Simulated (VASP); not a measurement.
# K3Ta4SnO12 in VASP: notebook, part 2 of 2

VASP 6.6.1.

## 3. Single point, PBEsol, collinear spin

Contents of INCAR:

```
SYSTEM = K3Ta4SnO12
PREC = Accurate
ENCUT = 520
EDIFF = 1E-6
ISMEAR = -1
SIGMA = 0.05
LREAL = Auto
LASPH = .TRUE.
NELM = 200
ALGO = Normal
ISIF = 2
LWAVE = .FALSE.
LCHARG = .FALSE.
ISPIN = 2
MAGMOM = 1 1 0 0 0 0 0 0 0 0 0 0 0 0 0 0 0 0 0 0 0 0 0 0 0 0 0 0 0 0 0 0 0 0 0 0 0 0 0 0
LORBIT = 11
LMAXMIX = 4
GGA = PS
ISYM = -1
NBANDS = 187
GGA_COMPAT = .FALSE.
```

Contents of KPOINTS:

```
explicit points
1
Reciprocal
  0.25000000   0.25000000   0.25000000 1
```

Contents of POSCAR:

```
K3Ta4SnO12
1.0
    7.9708780000      0.0000000000      0.0000000000
    0.0000000000      7.9708780000      0.0000000000
    0.0000000000      0.0000000000      7.9708780000
Sn K Ta O
2 6 8 24
Direct
    0.9451900000      0.9989710000      0.9988640000
    0.4451610000      0.4988810000      0.4990030000
    0.9992230000      0.0000820000      0.4996010000
    0.9992040000      0.4999430000      0.9999560000
    0.9949030000      0.4998540000      0.4995840000
    0.4949010000      0.9998520000      0.9995550000
    0.4992090000      0.9999010000      0.4997410000
    0.4992190000      0.5000380000      0.9996770000
    0.2452990000      0.2452190000      0.2449710000
    0.2448670000      0.2462740000      0.7529000000
    0.2450860000      0.7530540000      0.2462160000
    0.2452950000      0.7540370000      0.7537640000
    0.7453840000      0.2541020000      0.2537750000
    0.7449220000      0.2531130000      0.7462090000
    0.7450440000      0.7464280000      0.2529000000
    0.7452380000      0.7452310000      0.7450070000
    0.2523980000      0.2533400000      0.0001120000
    0.2668570000      0.2588350000      0.5001380000
    0.2524010000      0.7461860000      0.9996110000
    0.2673940000      0.7407570000      0.4996430000
    0.7671200000      0.2407470000      0.9996680000
    0.7524910000      0.2464380000      0.4996300000
    0.7669700000      0.7592290000      0.0001600000
    0.7520800000      0.7533090000      0.5001820000
    0.0045390000      0.2550010000      0.2547030000
    0.0043450000      0.2551510000      0.7454650000
    0.0043540000      0.7456730000      0.2548320000
    0.0045940000      0.7459740000      0.7455190000
    0.5046210000      0.2458930000      0.2456210000
    0.5043970000      0.2457460000      0.7546710000
    0.5043880000      0.7549090000      0.2451990000
    0.5046250000      0.7550870000      0.7548790000
    0.2521290000      0.0003230000      0.2531530000
    0.2525370000      0.9998680000      0.7460280000
    0.2665890000      0.5002420000      0.2587700000
    0.2673000000      0.4997720000      0.7405130000
    0.7671450000      0.9998140000      0.2407870000
    0.7669730000      0.0003790000      0.7586550000
    0.7524600000      0.4998700000      0.2459580000
    0.7523780000      0.5004290000      0.7533180000
```

Potentials or basis: VASP PAW PBE potentials, release 64 (Sn_d, K_sv, Ta_pv, O).

Command:

```sh
$ cat potpaw_PBE.64/Sn_d/POTCAR potpaw_PBE.64/K_sv/POTCAR potpaw_PBE.64/Ta_pv/POTCAR potpaw_PBE.64/O/POTCAR > POTCAR
$ mpirun -np 1 vasp_std > vasp.out
```

OUTCAR:

```text
SYSTEM = K3Ta4SnO12
   PREC = Accurate
   ENCUT = 520
   EDIFF = 1E-6
   ISMEAR = -1
   LREAL = Auto
   LASPH = .TRUE.
   NELM = 200
   ISIF = 2
   ISPIN = 2
   LORBIT = 11
   GGA = PS
   ISYM = -1

 ion  position               nearest neighbor table
   1  0.945  0.999  0.999-  23 2.38  38 2.38  21 2.39  37 2.39  15 3.27  14 3.27  16 3.27  13 3.29
                             6 3.59  12 3.65   9 3.66  10 3.67  11 3.67
   2  0.445  0.499  0.499-  18 2.38  35 2.39  36 2.39  20 2.39  10 3.27  11 3.27   9 3.28  12 3.29
                             5 3.59  13 3.65  16 3.66  14 3.66  15 3.67
   3  0.999  0.000  0.500-  37 2.77  38 2.77  22 2.78  24 2.78  27 2.81  33 2.81  34 2.82  25 2.82
                            28 2.82  26 2.82  10 3.43   9 3.43  11 3.43  12 3.43  13 3.47  14 3.47
   4  0.999  0.500  1.000-  21 2.77  23 2.77  39 2.78  40 2.78  26 2.81  19 2.82  17 2.82  25 2.82
                            28 2.82  27 2.82  11 3.43   9 3.43  10 3.44  12 3.44  13 3.47  15 3.47
   5  0.995  0.500  0.500-  25 2.76  27 2.77  26 2.77  28 2.77  22 2.80  39 2.80  40 2.80  24 2.80
                            16 3.41  13 3.41  15 3.42  14 3.42  11 3.48  10 3.48  12 3.49   9 3.50
   6  0.495  1.000  1.000-  32 2.76  31 2.77  30 2.77  29 2.77  34 2.80  17 2.80  19 2.80  33 2.80
                             9 3.41  12 3.41  10 3.42  11 3.42  14 3.48  15 3.48  13 3.49  16 3.50
   7  0.499  1.000  0.500-  20 2.77  18 2.77  34 2.78  33 2.78  24 2.82  31 2.82  22 2.82  32 2.82
                            29 2.82  30 2.82  14 3.43  16 3.43  15 3.43  13 3.44  12 3.47  10 3.47
   8  0.499  0.500  1.000-  36 2.77  35 2.78  19 2.78  17 2.78  30 2.81  40 2.82  39 2.82  32 2.82
                            29 2.82  31 2.82  15 3.43  16 3.43  14 3.43  13 3.43  11 3.47  12 3.47
[... 598 lines left out ...]
      7.53399      7.96268      7.96182         0.052929      0.000080      0.001709
      3.54832      3.97652      3.97749         0.054453     -0.003460     -0.000851
      7.96468      0.00065      3.98226         0.006316      0.000233      0.000132
      7.96453      3.98498      7.97053         0.008824     -0.000963     -0.002882
      7.93025      3.98428      3.98212         0.026593     -0.000362      0.001309
      3.94480      7.96970      7.96733         0.027312     -0.000669      0.003309
[... 32 lines left out ...]
      5.99777      3.98440      1.96050        -0.033736      0.010856      0.002064
      5.99711      3.98886      6.00461        -0.027470     -0.026418      0.011631
 -----------------------------------------------------------------------------------
    total drift:                               -0.026115     -0.003953     -0.008403

  FREE ENERGIE OF THE ION-ELECTRON SYSTEM (eV)
  ---------------------------------------------------
  free  energy   TOTEN  =      -342.9248457884 eV

  energy  without entropy=     -342.7937517342  energy(sigma->0) =     -342.85929876

 total charge

# of ion       s       p       d       tot
------------------------------------------
    1        1.438   0.554  10.040  12.031
    2        1.438   0.554  10.040  12.031
    3        1.960   5.585   0.050   7.595
    4        1.960   5.585   0.050   7.595
    5        1.960   5.586   0.052   7.598
    6        1.960   5.586   0.052   7.598
[... 32 lines left out ...]
   39        1.561   3.504   0.000   5.065
   40        1.561   3.506   0.000   5.067
--------------------------------------------------
tot         54.859 169.379  37.705 261.943

 magnetization (x)

# of ion       s       p       d       tot
------------------------------------------
    1       -0.000   0.005   0.001   0.006
    2       -0.000   0.005   0.001   0.006
    3        0.000   0.000   0.001   0.001
    4        0.000   0.000   0.001   0.001
    5        0.000  -0.000   0.001   0.001
    6        0.000  -0.000   0.001   0.001
[... 32 lines left out ...]
   39       -0.000  -0.006   0.000  -0.007
   40       -0.000  -0.006   0.000  -0.006
--------------------------------------------------
tot          0.009  -0.039   1.295   1.265
```

OSZICAR:

```text
N       E                     dE             d eps       ncg     rms          rms(c)
DAV:   1     0.402153640310E+04    0.40215E+04   -0.15393E+05   748   0.188E+03
DAV:   2     0.229843230550E+03   -0.37917E+04   -0.36343E+04   788   0.546E+02
[... 11 lines left out ...]
DAV:  14    -0.342922349290E+03   -0.20529E-02   -0.17229E-03   904   0.972E-02    0.167E-01
DAV:  15    -0.342924508828E+03   -0.21595E-02   -0.35998E-03   816   0.129E-01    0.793E-02
DAV:  16    -0.342924819376E+03   -0.31055E-03   -0.83676E-04   960   0.709E-02    0.384E-02
DAV:  17    -0.342924842666E+03   -0.23291E-04   -0.12462E-04   896   0.292E-02    0.203E-02
DAV:  18    -0.342924845572E+03   -0.29051E-05   -0.17341E-05   976   0.116E-02    0.111E-02
DAV:  19    -0.342924845788E+03   -0.21676E-06   -0.48638E-06   648   0.678E-03
   1 F= -.34292485E+03 E0= -.34285930E+03  d E =-.131094E+00  mag=     1.6830
```

stdout:

```text
POSCAR found type information on POSCAR SnK TaO
 POSCAR found :  4 types and      40 ions
 scaLAPACK will be used
 -----------------------------------------------------------------------------
|                                                                             |
|                                                                             |
|     You enforced a specific xc type in the INCAR file but a different       |
|     I HOPE YOU KNOW WHAT YOU ARE DOING!                                     |
|                                                                             |
 -----------------------------------------------------------------------------

 LDA part: xc-table for (Slater+PW92), standard interpolation
 POSCAR, INCAR and KPOINTS ok, starting setup
 FFT: planning ... GRIDC
 FFT: planning ... GRID_SOFT
 FFT: planning ... GRID
 WAVECAR not read
 entering main loop
```

Run time: 5.9 min. Hardware: 1 thread of Intel Xeon Platinum 8488C (Sapphire Rapids), shared host; peak memory 0.72 GiB.

Results:

```
Free energy                                           : -342.9248 eV
Pressure                                              : 3.6 GPa
Largest force                                         : 0.214 eV/Å
Net moment                                            : 1.68 μB per cell
Site moments                                          : Sn +0.01; K +0.00; Ta +0.15, +0.17, +0.16 (each value once); O -0.01, +0.00, -0.00 (each value once) μB
Valence electrons inside the program's atomic spheres : Sn 12.03; K 7.59, 7.60 (each value once); Ta 8.86; O 5.07, 5.05, 5.06 (each value once)
```

Forces in eV/Å, atoms in the order of the input:
```
Sn   0.053  0.000  0.002
Sn   0.054 -0.003 -0.001
K    0.006  0.000  0.000
K    0.009 -0.001 -0.003
K    0.027  0.000  0.001
K    0.027 -0.001  0.003
K    0.009 -0.001  0.000
K    0.006  0.000  0.000
Ta   0.155  0.056  0.063
Ta   0.171  0.056 -0.017
Ta   0.158 -0.013  0.027
Ta   0.204 -0.057 -0.033
Ta   0.195 -0.055 -0.035
Ta   0.173 -0.012  0.030
Ta   0.163  0.039 -0.008
Ta   0.158  0.063  0.060
O   -0.027  0.010 -0.021
O   -0.045 -0.002 -0.011
O   -0.037  0.005  0.008
O   -0.053  0.006  0.002
O   -0.049  0.005 -0.004
O   -0.035  0.001  0.013
O   -0.044 -0.008 -0.017
O   -0.020  0.011 -0.026
O   -0.098 -0.010 -0.010
O   -0.118 -0.018 -0.003
O   -0.113 -0.005 -0.011
O   -0.121 -0.010 -0.008
O   -0.135 -0.009 -0.008
O   -0.126 -0.007 -0.011
O   -0.130 -0.011 -0.001
O   -0.113 -0.011 -0.010
O   -0.019 -0.022  0.011
O   -0.038 -0.001  0.003
O   -0.037 -0.001 -0.001
O   -0.052  0.015  0.003
O   -0.049  0.013  0.001
O   -0.047 -0.006  0.000
O   -0.034  0.011  0.002
O   -0.027 -0.026  0.012
```

Levels at points of the mesh, in eV from the Fermi level:
Spin up:
```tsv
k point	band 154	band 155	band 156	band 157	band 158	band 159	band 160	band 161	band 162	band 163
(0.25, 0.25, 0.25)	-3.43	-3.13	-2.78	-0.12	-0.02	0.10	0.11	0.15	0.16	1.39
```
Spin down:
| k point | band 153 | band 154 | band 155 | band 156 | band 157 | band 158 | band 159 | band 160 |
| --- | --- | --- | --- | --- | --- | --- | --- | --- |
| (0.25, 0.25, 0.25) | -3.44 | -3.43 | -3.11 | -2.76 | 0.10 | 0.21 | 0.22 | 0.25 |

Caveat: a moment this small can come from the mesh or the smearing; the PAW data sets were made with another functional, which shifts forces and pressure a little; spin-orbit coupling is left out, which moves the levels of the heavy elements.
